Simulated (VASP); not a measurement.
# Al3Ni3O in VASP: single point with PBEsol

Aim: the single point of Al3Ni3O with PBEsol.

Everything below comes from runs of VASP 6.6.1. Logs are shortened: lines on timing, memory, paths and dates and some standing lists are left out, and cuts for length are marked.

## 1. The cell of the first run

The cell holds a slab with vacuum, 7 atoms: a = 2.862 Å, b = 2.862 Å, c = 26.155 Å, α = 90.00°, β = 90.00°, γ = 90.00°.

## 2. Single point, PBEsol

INCAR reads:

```
SYSTEM = Al3Ni3O
PREC = Accurate
ENCUT = 520
EDIFF = 1E-7
ISMEAR = 0
SIGMA = 0.1
LREAL = .FALSE.
LASPH = .TRUE.
NELM = 80
ALGO = Normal
ISIF = 2
LWAVE = .FALSE.
LCHARG = .TRUE.
LDIPOL = .TRUE.
IDIPOL = 3
DIPOL = 0.5 0.5 0.488
GGA = PS
LELF = .TRUE.
LVHAR = .TRUE.
LVACPOTAV = .TRUE.
NBANDS = 32
```

KPOINTS reads:

```
Automatic mesh
0
G
  10 10 1
  0 0 0
```

POSCAR reads:

```
Al3Ni3O
1.0
    2.8621655520      0.0000000000      0.0000000000
    0.0000000000      2.8621655520      0.0000000000
    0.0000000000      0.0000000000     26.1554138800
Ni Al O
3 3 1
Direct
    0.5000000000      0.5000000000      0.3249805198
    0.5000000000      0.5000000000      0.4344097021
    0.5000000000      0.5000000000      0.5416860445
    0.0000000000      0.0000000000      0.3796951110
    0.0000000000      0.0000000000      0.4896927292
    0.0000000000      0.0000000000      0.6058066431
    0.0000000000      0.5000000000      0.6404028422
```

Potentials or basis: VASP PAW PBE potentials, release 64 (Ni, Al, O).

The run is started by

```bash
cat potpaw_PBE.64/Ni/POTCAR potpaw_PBE.64/Al/POTCAR potpaw_PBE.64/O/POTCAR > POTCAR
mpirun -np 1 vasp_std > vasp.out
```

OUTCAR:

```text
SYSTEM = Al3Ni3O
   PREC = Accurate
   ENCUT = 520
   EDIFF = 1E-7
   ISMEAR = 0
   LREAL = .FALSE.
   LASPH = .TRUE.
   NELM = 80
   ISIF = 2
   GGA = PS

 ion  position               nearest neighbor table
   1  0.500  0.500  0.325-   4 2.48   4 2.48   4 2.48   4 2.48   2 2.86
   2  0.500  0.500  0.434-   4 2.48   4 2.48   4 2.48   4 2.48   5 2.49   5 2.49   5 2.49   5 2.49
                             3 2.81   1 2.86
   3  0.500  0.500  0.542-   5 2.44   5 2.44   5 2.44   5 2.44   6 2.63   6 2.63   6 2.63   6 2.63
                             2 2.81
   4  0.000  0.000  0.380-   2 2.48   2 2.48   2 2.48   2 2.48   1 2.48   1 2.48   1 2.48   1 2.48
                             5 2.88
   5  0.000  0.000  0.490-   3 2.44   3 2.44   3 2.44   3 2.44   2 2.49   2 2.49   2 2.49   2 2.49
                             4 2.88   6 3.04
   6  0.000  0.000  0.606-   7 1.69   7 1.69   3 2.63   3 2.63   3 2.63   3 2.63   5 3.04
   7  0.000  0.500  0.640-   6 1.69   6 1.69

  LATTYP: Found a simple tetragonal cell.
 ALAT       =     2.8621655520
 C/A-ratio  =     9.1383301926

  Lattice vectors:

 A1 = (   2.8621655520,   0.0000000000,   0.0000000000)
 A2 = (   0.0000000000,   2.8621655520,   0.0000000000)
 A3 = (   0.0000000000,   0.0000000000,  26.1554138800)

Analysis of symmetry for initial positions (statically):
=====================================================================
 Subroutine PRICEL returns:
 Original cell was already a primitive cell.

 Routine SETGRP: Setting up the symmetry group for a
 simple tetragonal supercell.

 Subroutine GETGRP returns: Found  4 space group operations
 (whereof  4 operations were pure point group operations)
 out of a pool of 16 trial point group operations.

The static configuration has the point symmetry C_2v.

Analysis of symmetry for dynamics (positions and initial velocities):
=====================================================================
 Subroutine PRICEL returns:
 Original cell was already a primitive cell.

 Routine SETGRP: Setting up the symmetry group for a
 simple tetragonal supercell.

 Subroutine GETGRP returns: Found  4 space group operations
 (whereof  4 operations were pure point group operations)
 out of a pool of 16 trial point group operations.

The dynamic configuration has the point symmetry C_2v.

 Subroutine INISYM returns: Found  4 space group operations
 (whereof  4 operations are pure point group operations),
 and found     1 'primitive' translations

----------------------------------------------------------------------------------------

                                     Primitive cell

  volume of cell :     214.2649

  direct lattice vectors                    reciprocal lattice vectors
     2.862165552  0.000000000  0.000000000     0.349385800  0.000000000  0.000000000
     0.000000000  2.862165552  0.000000000     0.000000000  0.349385800  0.000000000
     0.000000000  0.000000000 26.155413880     0.000000000  0.000000000  0.038233002

  length of vectors
     2.862165552  2.862165552 26.155413880     0.349385800  0.349385800  0.038233002

  position of ions in fractional coordinates (direct lattice)
     0.500000000  0.500000000  0.324980520
     0.500000000  0.500000000  0.434409702
     0.500000000  0.500000000  0.541686044
     0.000000000  0.000000000  0.379695111
     0.000000000  0.000000000  0.489692729
     0.000000000  0.000000000  0.605806643
     0.000000000  0.500000000  0.640402842

  ion indices of the primitive-cell ions
   primitive index   ion index
                 1           1
                 2           2
                 3           3
                 4           4
                 5           5
                 6           6
                 7           7

----------------------------------------------------------------------------------------

 KPOINTS: Automatic mesh

Automatic generation of k-mesh.
 Grid dimensions read from file:
 generate k-points for:   10   10    1

 Generating k-lattice:

  Cartesian coordinates                     Fractional coordinates (reciprocal lattice)
     0.034938580  0.000000000  0.000000000     0.100000000  0.000000000  0.000000000
     0.000000000  0.034938580  0.000000000     0.000000000  0.100000000  0.000000000
     0.000000000  0.000000000  0.038233002     0.000000000  0.000000000  1.000000000

  Length of vectors
     0.034938580  0.034938580  0.038233002

  Shift w.r.t. Gamma in fractional coordinates (k-lattice)
     0.000000000  0.000000000  0.000000000

 Subroutine IBZKPT returns following result:
 ===========================================

 Found     36 irreducible k-points:

 Following reciprocal coordinates:
            Coordinates               Weight
  0.000000  0.000000  0.000000      1.000000
  0.100000  0.000000  0.000000      2.000000
  0.000000  0.100000  0.000000      2.000000
  0.200000  0.000000  0.000000      2.000000
  0.000000  0.200000  0.000000      2.000000
  0.300000  0.000000  0.000000      2.000000
[... 16 lines left out ...]
 -0.200000  0.300000  0.000000      4.000000
  0.400000  0.200000  0.000000      4.000000
 [... further k-points ...]
   k-points           NKPTS =     36   k-points in BZ     NKDIM =     36   number of bands    NBANDS=     32
   number of dos      NEDOS =    301   number of ions     NIONS =      7
   total plane-waves  NPLWV = 112896
   dimension x,y,z NGX =    24 NGY =   24 NGZ =  196
   dimension x,y,z NGXF=    48 NGYF=   48 NGZF=  392
   ions per type =               3   3   1
   NGX,Y,Z   is equivalent  to a cutoff of  13.94, 13.94, 12.46 a.u.
   NGXF,Y,Z  is equivalent  to a cutoff of  27.88, 27.88, 24.92 a.u.
 SYSTEM =  Al3Ni3O
   PREC   = accura    normal or accurate (medium, high low for compatibility)
   ISTART =      0    job   : 0-new  1-cont  2-samecut
   ICHARG =      2    charge: 1-file 2-atom 10-const
   ISPIN  =      1    spin polarized calculation?
   LNONCOLLINEAR =      F non collinear calculations
   LSORBIT =      F    spin-orbit coupling
   LASPH  =      T    aspherical Exc in radial PAW
   ENCUT  =  520.0 eV  38.22 Ry    6.18 a.u.   5.32  5.32 48.63*2*pi/ulx,y,z
   NELM   =     80;   NELMIN=  2; NELMDL= -5     # of ELM steps
   EDIFF  = 0.1E-06   stopping-criterion for ELM
   LREAL  =      F    real-space projection
   EDIFFG = 0.1E-05   stopping-criterion for IOM
   NSW    =      0    number of steps for IOM
   IBRION =     -1    ionic relax: 0-MD 1-quasi-New 2-CG
   NFREE  =      0    steps in history (QN), initial steepest desc. (CG)
   ISIF   =      2    stress and relaxation
   ISYM   =      2    0-nonsym 1-usesym 2-fastsym
   POTIM  = 0.5000    time-step for ionic-motion
   TEBEG  =    0.0;   TEEND  =   0.0 temperature during run
   PSTRESS=    0.0 pullay stress
   NELECT =      45.0000    total number of electrons
   NUPDOWN=      -1.0000    fix difference up-down
   EMIN   =  10.00;   EMAX   =-10.00  energy-range for DOS
   EFERMI =   0.00;   METHOD = LEGACY
   ISMEAR =     0;   SIGMA  =   0.10  broadening in eV -4-tet -1-fermi 0-gaus
   EFERMI_NEDOS =   21; number of points for ismear=-14 and -15
   IALGO  =     38    algorithm
   IMIX   =      4    mixing-type and parameters
     AMIX     =   0.40;   BMIX     =  1.00
     AMIX_MAG =   1.60;   BMIX_MAG =  1.00
  volume/ion in A,a.u.               =      30.61       206.56
  Fermi-wavevector in a.u.,A,eV,Ry     =   0.973110  1.838911 12.883945  0.946943
  Thomas-Fermi vector in A             =   2.103463
   LORBIT       =      0    0 simple, 1 ext, 2 COOP (PROOUT), +10 PAW based schemes
   GGA     = PS    functional components
   LHFCALC =     F    Hartree Fock is set to
   AEXX    =    0.0000 exact exchange contribution
   IVDW    =     0    specifies the selected vdW correction
   LEPSILON=     F    determine dielectric tensor
   LRPA    =     F    only Hartree local field effects (RPA)
 non-spin polarized calculation
 Gauss-broadening in eV      SIGMA  =   0.10
  energy-cutoff  :      520.00
  volume of cell :      214.26
 maximum number of plane-waves:      5817
 NGX is ok and might be reduce to    24
   NGX = 11   NGY = 11   NGZ = 97

 dipolmoment           0.000000      0.000000     -0.279217 electrons x Angstroem

 number of electron      45.0000027 magnetization

 dipolmoment           0.000000      0.000000      0.123948 electrons x Angstroem

 Free energy of the ion-electron system (eV)
  ---------------------------------------------------
  ext. energy  EPLUGINS =         0.00000000
  ---------------------------------------------------
  free energy    TOTEN  =       -40.71880908 eV

  energy without entropy =      -40.70032828  energy(sigma->0) =      -40.70956868

 E-fermi :  -0.5476     XC(G=0):  -5.1167

 val. band max:       -0.5584800242   @ k =   0.5000   0.3000   0.0000
 cond. band min:      -0.5231170294   @ k =   0.4000   0.3000   0.0000
 fundamental gap:      0.0353629947
 Fermi energy:        -0.5475731906

 k-point     1 :       0.0000    0.0000    0.0000
  band No.  band energies     occupation
      1     -19.0155      2.00000
      2     -11.1623      2.00000
      3      -9.5399      2.00000
      4      -7.4069      2.00000
      5      -5.3572      2.00000
      6      -3.9546      2.00000
[... 24 lines left out ...]
     31       6.7829      0.00000
     32       7.3989      0.00000

 k-point     2 :       0.1000    0.0000    0.0000
  band No.  band energies     occupation
      1     -18.9702      2.00000
      2     -10.9793      2.00000
      3      -9.3697      2.00000
      4      -7.2604      2.00000
      5      -5.2537      2.00000
      6      -3.9281      2.00000
[... 24 lines left out ...]
     31       6.0676      0.00000
     32       6.9087      0.00000

 k-point     3 :       0.0000    0.1000    0.0000
  band No.  band energies     occupation
      1     -18.9586      2.00000
      2     -10.9793      2.00000
      3      -9.3707      2.00000
      4      -7.2659      2.00000
      5      -5.2591      2.00000
      6      -4.3278      2.00000
[... 24 lines left out ...]
     31       6.0740      0.00000
     32       6.9121      0.00000

 k-point     4 :       0.2000    0.0000    0.0000
  band No.  band energies     occupation
      1     -18.8483      2.00000
      2     -10.4364      2.00000
      3      -8.8694      2.00000
      4      -6.8524      2.00000
      5      -4.9607      2.00000
      6      -3.8577      2.00000
[... 24 lines left out ...]
     31       6.5383      0.00000
     32       6.7344      0.00000

 k-point     5 :       0.0000    0.2000    0.0000
  band No.  band energies     occupation
      1     -18.8047      2.00000
      2     -10.4367      2.00000
      3      -8.8747      2.00000
      4      -6.9003      2.00000
      5      -5.2533      2.00000
      6      -4.7632      2.00000
[... 584 lines left out ...]
     31       5.9764      0.00000
     32       6.6580      0.00000

 k-point    22 :       0.3000    0.2000    0.0000
  band No.  band energies     occupation
      1     -18.5020      2.00000
      2      -8.8771      2.00000
      3      -7.4735      2.00000
      4      -5.9401      2.00000
      5      -4.7208      2.00000
      6      -4.2570      2.00000
[... 24 lines left out ...]
     31       6.2475      0.00000
     32       6.7072      0.00000

 k-point    23 :      -0.2000    0.3000    0.0000
  band No.  band energies     occupation
      1     -18.4586      2.00000
      2      -8.8785      2.00000
      3      -7.4983      2.00000
      4      -6.2994      2.00000
      5      -5.2302      2.00000
      6      -4.1199      2.00000
[... 24 lines left out ...]
     31       6.0738      0.00000
     32       6.5934      0.00000

 k-point    24 :       0.4000    0.2000    0.0000
  band No.  band energies     occupation
      1     -18.3782      2.00000
      2      -7.7504      2.00000
      3      -6.5358      2.00000
      4      -5.5787      2.00000
      5      -5.0343      2.00000
      6      -4.7708      2.00000
[... 24 lines left out ...]
     31       6.2356      0.00000
     32       6.8725      0.00000

 [... further k-points ...]
[... 5 lines left out ...]
  --------------------------------------------------------------------------------------
  -------------------------------------------------------------------------------------
  Total       -0.4496719     -1.2618228     -0.6982621      0.0000000      0.0000000      0.0000000
  in kB       -3.3624454     -9.4353462     -5.2212915      0.0000000      0.0000000      0.0000000
  external PRESSURE =      -6.0063610 kB  Pullay stress =       0.0000000 kB

 VOLUME and BASIS-vectors are now :
 -----------------------------------------------------------------------------
  energy-cutoff  :      520.00
  volume of cell :      214.26
      direct lattice vectors                 reciprocal lattice vectors
     2.862165552  0.000000000  0.000000000     0.349385800  0.000000000  0.000000000
     0.000000000  2.862165552  0.000000000     0.000000000  0.349385800  0.000000000
     0.000000000  0.000000000 26.155413880     0.000000000  0.000000000  0.038233002

 POSITION                                       TOTAL-FORCE (eV/Angst)
 -----------------------------------------------------------------------------------
      1.43108      1.43108      8.50000         0.000000      0.000000      0.741309
      1.43108      1.43108     11.36217         0.000000      0.000000      0.235446
      1.43108      1.43108     14.16802         0.000000      0.000000      0.018929
      0.00000      0.00000      9.93108         0.000000      0.000000     -0.978568
      0.00000      0.00000     12.80812         0.000000      0.000000     -0.004899
      0.00000      0.00000     15.84512         0.000000      0.000000     -0.069133
      0.00000      1.43108     16.75000         0.000000      0.000000      0.056916
 -----------------------------------------------------------------------------------
    total drift:                                0.000000     -0.000000      0.002338

  FREE ENERGIE OF THE ION-ELECTRON SYSTEM (eV)
  ---------------------------------------------------
  free  energy   TOTEN  =       -40.7188090774 eV

  energy  without entropy=      -40.7003282751  energy(sigma->0) =      -40.70956868

 vacuum level on the upper side and lower side of the slab         6.959         4.221
```

Wall time 8 min (1 thread of Intel Xeon Platinum 8124M at 3.00GHz (Skylake/Cascade Lake), shared host); peak memory 0.46 GiB.

Results:

```
Free energy            : -40.7188 eV
Largest force          : 0.979 eV/Å
Band gap on the k mesh : zero (an odd number of electrons rules out a gap without spin polarisation)
```

Forces on the atoms (eV/Å):
```
Ni   0.000  0.000  0.741
Ni   0.000  0.000  0.235
Ni   0.000  0.000  0.019
Al   0.000  0.000 -0.979
Al   0.000  0.000 -0.005
Al   0.000  0.000 -0.069
O    0.000  0.000  0.057
```

Levels at points of the mesh, in eV from the Fermi level:
```
           k point  band 20  band 21  band 22  band 23  band 24  band 25  band 26  band 27
(0.00, 0.00, 0.00)    -0.89    -0.89    -0.66    -0.56     0.87     3.04     4.75     5.36
(0.50, 0.00, 0.00)    -0.96    -0.79    -0.75    -0.64    -0.21     0.30     2.31     3.88
(0.00, 0.50, 0.00)    -0.87    -0.79    -0.75    -0.58    -0.20     1.19     2.51     3.21
(0.50, 0.50, 0.00)    -0.61    -0.19     0.28     1.07     1.73     2.13     2.44     2.81
```

Caveat: the PAW data sets were made with another functional, which shifts forces and pressure a little; an odd number of electrons without spin polarisation forces a metal; a magnetic or distorted state may lie lower; the run has no spin polarisation.

The gap in the log of VASP goes by the Fermi energy; the results here count the filled bands.